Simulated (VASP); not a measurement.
# CsH (I4/mmm) in VASP: further runs

The runs below take CsH through single point, with r2SCAN.

Everything below comes from runs of VASP 6.6.1. Logs are shortened: lines on timing, memory, paths and dates and some standing lists are left out, and cuts for length are marked.

## (1) The cell of the first run

The structure is tetragonal, space group I4/mmm (No. 139). Conventional cell: a = 4.509 Å, b = 4.509 Å, c = 6.631 Å, α = 90.00°, β = 90.00°, γ = 90.00°. Within 4.2 Å of Cs (site symmetry 4/mmm) lie 6 H at 3.19 to 3.32 Å. Within 4.2 Å of H (site symmetry 4/mmm) lie 6 Cs at 3.19 to 3.32 Å.

## (2) Single point, r2SCAN (strain +0.000 along x and y, +0.040 along z)

Input file POSCAR:

```
CsH
1.0
    0.0000000000      3.1880000000      3.3155200000
    3.1880000000      0.0000000000      3.3155200000
    3.1880000000      3.1880000000      0.0000000000
Cs H
1 1
Direct
    0.0000000000      0.0000000000      0.0000000000
    0.5000000000      0.5000000000      0.5000000000
```

Input file INCAR.step1:

```
SYSTEM = CsH
PREC = Accurate
ENCUT = 520
ISMEAR = 0
SIGMA = 0.05
LREAL = .False.
LASPH = .True.
NELM = 60
NBANDS = 12
GGA = PE
ALGO = Normal
EDIFF = 1E-4
LWAVE = .True.
LCHARG = .False.
```

Input file INCAR.step2:

```
SYSTEM = CsH
PREC = Accurate
ENCUT = 520
EDIFF = 1E-7
ISMEAR = 0
SIGMA = 0.05
LREAL = .False.
LASPH = .True.
NELM = 60
ALGO = Normal
ISIF = 2
LWAVE = .False.
LCHARG = .False.
METAGGA = R2SCAN
LMIXTAU = .True.
NBANDS = 12
ISTART = 1
```

Input file KPOINTS:

```
regular mesh
0
Gamma
  6 6 6
  0 0 0
```

Potentials or basis: VASP PAW PBE potentials, release 64 (Cs_sv, H).

Started as:

```bash
$ cat potpaw_PBE.64/Cs_sv/POTCAR potpaw_PBE.64/H/POTCAR > POTCAR
$ cp INCAR.step1 INCAR
$ mpirun -np 1 vasp_std > vasp.out
$ cp INCAR.step2 INCAR
$ mpirun -np 1 vasp_std > vasp.out
```

OUTCAR:

```text
SYSTEM = CsH
   PREC = Accurate
   ENCUT = 520
   EDIFF = 1E-7
   ISMEAR = 0
   LREAL = .False.
   LASPH = .True.
   NELM = 60
   ISIF = 2
   METAGGA = R2SCAN
   ISTART = 1

 ion  position               nearest neighbor table
   1  0.000  0.000  0.000-
   2  0.500  0.500  0.500-

  LATTYP: Found a body centered tetragonal cell.
 ALAT       =     4.5085128368
 C/A-ratio  =     1.4707821049

  Lattice vectors:

 A1 = (  -3.1880000000,   0.0000000000,   3.3155200000)
 A2 = (   3.1880000000,   0.0000000000,   3.3155200000)
 A3 = (   0.0000000000,   3.1880000000,  -3.3155200000)

Analysis of symmetry for initial positions (statically):
=====================================================================
 Subroutine PRICEL returns:
 Original cell was already a primitive cell.

 Routine SETGRP: Setting up the symmetry group for a
 body centered tetragonal supercell.

 Subroutine GETGRP returns: Found 16 space group operations
 (whereof 16 operations were pure point group operations)
 out of a pool of 16 trial point group operations.

The static configuration has the point symmetry D_4h.

Analysis of symmetry for dynamics (positions and initial velocities):
=====================================================================
 Subroutine PRICEL returns:
 Original cell was already a primitive cell.

 Routine SETGRP: Setting up the symmetry group for a
 body centered tetragonal supercell.

 Subroutine GETGRP returns: Found 16 space group operations
 (whereof 16 operations were pure point group operations)
 out of a pool of 16 trial point group operations.

The dynamic configuration has the point symmetry D_4h.

 Subroutine INISYM returns: Found 16 space group operations
 (whereof 16 operations are pure point group operations),
 and found     1 'primitive' translations

----------------------------------------------------------------------------------------

                                     Primitive cell

  volume of cell :      67.3935

  direct lattice vectors                    reciprocal lattice vectors
     0.000000000  3.188000000  3.315520000    -0.156838143  0.156838143  0.150805907
     3.188000000  0.000000000  3.315520000     0.156838143 -0.156838143  0.150805907
     3.188000000  3.188000000  0.000000000     0.156838143  0.156838143 -0.150805907

  length of vectors
     4.599567031  4.599567031  4.508512837     0.268214145  0.268214145  0.268214145

  position of ions in fractional coordinates (direct lattice)
[... 88 lines left out ...]
   TEBEG  =    0.0;   TEEND  =   0.0 temperature during run
   PSTRESS=    0.0 pullay stress
   NELECT =      10.0000    total number of electrons
   NUPDOWN=      -1.0000    fix difference up-down
   EMIN   =  10.00;   EMAX   =-10.00  energy-range for DOS
   EFERMI =   0.00;   METHOD = LEGACY
   ISMEAR =     0;   SIGMA  =   0.05  broadening in eV -4-tet -1-fermi 0-gaus
   EFERMI_NEDOS =   21; number of points for ismear=-14 and -15
   IALGO  =     38    algorithm
   IMIX   =      4    mixing-type and parameters
     AMIX     =   0.40;   BMIX     =  1.00
     AMIX_MAG =   1.60;   BMIX_MAG =  1.00
  volume/ion in A,a.u.               =      33.70       227.40
  Fermi-wavevector in a.u.,A,eV,Ry     =   0.866700  1.637825 10.220271  0.751169
  Thomas-Fermi vector in A             =   1.985127
   LORBIT       =      0    0 simple, 1 ext, 2 COOP (PROOUT), +10 PAW based schemes
   METAGGA = R2SCAN    functional components
   LHFCALC =     F    Hartree Fock is set to
   AEXX    =    0.0000 exact exchange contribution
   IVDW    =     0    specifies the selected vdW correction
   LEPSILON=     F    determine dielectric tensor
   LRPA    =     F    only Hartree local field effects (RPA)
 non-spin polarized calculation
 Gauss-broadening in eV      SIGMA  =   0.05
  energy-cutoff  :      520.00
  volume of cell :       67.39
 maximum number of plane-waves:      1849
 NGX is ok and might be reduce to    36

 number of electron      10.0000001 magnetization

 Free energy of the ion-electron system (eV)
  ---------------------------------------------------
  ext. energy  EPLUGINS =         0.00000000
  ---------------------------------------------------
  free energy    TOTEN  =       -28.98294447 eV

  energy without entropy =      -28.98294447  energy(sigma->0) =      -28.98294447

 E-fermi :  -0.0200     XC(G=0):  -7.4010

 val. band max:       -0.2869443980   @ k =   0.5000   0.0000   0.0000
 cond. band min:       2.4113725070   @ k =   0.5000   0.0000   0.0000
 fundamental gap:      2.6983169050
 Fermi energy:        -0.0200224201

 k-point     1 :       0.0000    0.0000    0.0000
  band No.  band energies     occupation
      1     -22.3533      2.00000
      2      -8.5077      2.00000
      3      -8.4611      2.00000
      4      -8.4611      2.00000
      5      -1.8631      2.00000
      6       5.2828      0.00000
      7       5.4646      0.00000
      8       5.4646      0.00000
      9       5.7863      0.00000
     10       7.1468      0.00000
     11       7.4547      0.00000
     12       8.8941      0.00000
[... 331 lines left out ...]
 k-point    24 :       0.5000    0.0000    0.3333
  band No.  band energies     occupation
      1     -22.2649      2.00000
      2      -9.0500      2.00000
      3      -8.7823      2.00000
      4      -8.6990      2.00000
      5      -1.0961      2.00000
      6       3.4862      0.00000
      7       4.9605      0.00000
      8       6.6498      0.00000
      9       7.1412      0.00000
     10       8.6288      0.00000
     11       8.9444      0.00000
     12       9.6245      0.00000

 [... further k-points ...]

------------------------ aborting loop because EDIFF is reached ----------------------------------------

  FORCE on cell =-STRESS in cart. coord.  units (eV):
  Direction    XX          YY          ZZ          XY          YZ          ZX
  --------------------------------------------------------------------------------------
  -------------------------------------------------------------------------------------
  Total       -0.0217374     -0.0217374     -0.3220564      0.0000000      0.0000000     -0.0000000
  in kB       -0.5167730     -0.5167730     -7.6563942      0.0000000      0.0000000     -0.0000000
  external PRESSURE =      -2.8966467 kB  Pullay stress =       0.0000000 kB

 VOLUME and BASIS-vectors are now :
 -----------------------------------------------------------------------------
  energy-cutoff  :      520.00
  volume of cell :       67.39
      direct lattice vectors                 reciprocal lattice vectors
     0.000000000  3.188000000  3.315520000    -0.156838143  0.156838143  0.150805907
     3.188000000  0.000000000  3.315520000     0.156838143 -0.156838143  0.150805907
     3.188000000  3.188000000  0.000000000     0.156838143  0.156838143 -0.150805907

 POSITION                                       TOTAL-FORCE (eV/Angst)
 -----------------------------------------------------------------------------------
      0.00000      0.00000      0.00000         0.000000     -0.000000      0.000000
      3.18800      3.18800      3.31552        -0.000000      0.000000     -0.000000
 -----------------------------------------------------------------------------------
    total drift:                               -0.000000      0.000000      0.000000

  FREE ENERGIE OF THE ION-ELECTRON SYSTEM (eV)
  ---------------------------------------------------
  free  energy   TOTEN  =       -28.9829444654 eV

  energy  without entropy=      -28.9829444654  energy(sigma->0) =      -28.98294447
```

Wall time 95 s (1 thread of Intel Xeon 8481C, shared host); peak memory 0.23 GiB.

Results:

```
Free energy            : -28.9829 eV
Pressure               : -0.3 GPa
Band gap on the k mesh : 2.70 eV
```

Caveat: the cell differs from its parent crystal (strain +0.000 along x and y, +0.040 along z); the PAW data sets were made with another functional, which shifts forces and pressure a little; spin-orbit coupling is left out, which moves the levels of the heavy elements. A k mesh can miss the band edges.

## (3) Single point, r2SCAN (strain +0.040 along x and y, +0.080 along z)

Input file POSCAR:

```
CsH
1.0
    0.0000000000      3.3155200000      3.4430400000
    3.3155200000      0.0000000000      3.4430400000
    3.3155200000      3.3155200000      0.0000000000
Cs H
1 1
Direct
    0.0000000000      0.0000000000      0.0000000000
    0.5000000000      0.5000000000      0.5000000000
```

Input file INCAR.step1:

```
PREC = Accurate ; ENCUT = 520
ISMEAR = 0 ; SIGMA = 0.05
LREAL = F ; LASPH = T
NELM = 80 ; NBANDS = 12
GGA = PE ; ALGO = Normal
EDIFF = 1E-4 ; LWAVE = T
LCHARG = F
```

Input file INCAR.step2:

```
PREC = Accurate ; ENCUT = 520
EDIFF = 1E-6 ; ISMEAR = 0
SIGMA = 0.05 ; LREAL = F
LASPH = T ; NELM = 80
ALGO = Normal ; ISIF = 2
LWAVE = F ; LCHARG = T
METAGGA = R2SCAN ; LMIXTAU = T
LELF = T ; LVHAR = T
NBANDS = 12 ; ISTART = 1
```

Input file KPOINTS:

```
Automatic mesh
0
Gamma
  6 6 6
```

Potentials or basis: VASP PAW PBE potentials, release 64 (Cs_sv, H).

Started as:

```bash
$ cat potpaw_PBE.64/Cs_sv/POTCAR potpaw_PBE.64/H/POTCAR > POTCAR
$ cp INCAR.step1 INCAR
$ mpirun -np 1 vasp_std > vasp.out
$ cp INCAR.step2 INCAR
$ mpirun -np 1 vasp_std > vasp.out
```

Wall time 73 s (1 thread of Intel Xeon 8481C, shared host); peak memory 0.22 GiB.

It converged, with:

- Free energy: -28.9471 eV
- Pressure: -1.1 GPa
- Band gap on the k mesh: 2.79 eV

Stress tensor (GPa, compression positive):
```
-0.96  0.00  0.00
 0.00 -0.96  0.00
 0.00  0.00 -1.34
```

Levels at points of the mesh, in eV from the valence-band top:
| k point | band 1 | band 2 | band 3 | band 4 | band 5 | band 6 | band 7 | band 8 | band 9 | band 10 |
| --- | --- | --- | --- | --- | --- | --- | --- | --- | --- | --- |
| (0.00, 0.00, 0.00) | -22.09 | -8.32 | -8.28 | -8.28 | -1.36 | 5.55 | 5.70 | 5.71 | 5.71 | 7.20 |
| (0.50, 0.00, 0.00) | -22.04 | -8.82 | -8.38 | -8.33 | 0.00 | 2.79 | 5.16 | 5.39 | 7.22 | 8.28 |
| (0.50, 0.50, 0.00) | -22.03 | -8.77 | -8.44 | -8.44 | -0.78 | 3.81 | 5.27 | 7.96 | 8.47 | 8.47 |
| (0.50, 0.00, 0.50) | -22.03 | -8.74 | -8.49 | -8.48 | -0.77 | 3.71 | 5.58 | 7.82 | 8.12 | 8.42 |

Caveat: the cell differs from its parent crystal (strain +0.040 along x and y, +0.080 along z); the PAW data sets were made with another functional, which shifts forces and pressure a little; spin-orbit coupling is left out, which moves the levels of the heavy elements. A k mesh can miss the band edges.
